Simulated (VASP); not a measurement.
Input of a VASP 6.6.1 run:

Contents of INCAR:

```
ALGO = Normal
DIPOL = 0.5 0.5 0.307
EDIFF = 1E-6
ENCUT = 520
GGA = PE
IDIPOL = 3
ISIF = 2
ISMEAR = -1
LASPH = True
LCHARG = True
LDIPOL = True
LELF = True
LREAL = False
LVACPOTAV = True
LVHAR = True
LWAVE = False
NBANDS = 20
NELM = 80
PREC = Accurate
SIGMA = 0.02
```

KPOINTS

```
k-points
0
Gamma
  12 12 1
```

The input POSCAR:

```
SnSeO
1.0
    3.5168856236      0.0000000000      0.0000000000
   -1.7584428118      3.0457122923      0.0000000000
    0.0000000000      0.0000000000     29.2993396888
Sn O Se
1 1 1
Direct
    0.0000000000      0.0000000000      0.3157927728
    0.3333333333      0.6666666667      0.3461964995
    0.6666666667      0.3333333333      0.2595332019
```

Potentials or basis: VASP PAW PBE potentials, release 64 (Sn_d, O, Se).

Command:

```bash
$ cat potpaw_PBE.64/Sn_d/POTCAR potpaw_PBE.64/O/POTCAR potpaw_PBE.64/Se/POTCAR > POTCAR
$ mpirun -np 1 vasp_std > vasp.out
```

(1) Estimate the band gap on the k mesh.

(2) Predict the largest force.

Results:

(1) zero (filled and empty bands touch).

(2) 0.520 eV/Å.

Caveat: spin-orbit coupling is left out, which moves the levels of the heavy elements.

The PBE single point behind this (3 atoms in its input) took 2.8 min of wall time on one MPI rank of Intel Xeon Platinum 8375C (Ice Lake). The host was shared with other jobs, which can slow a run.
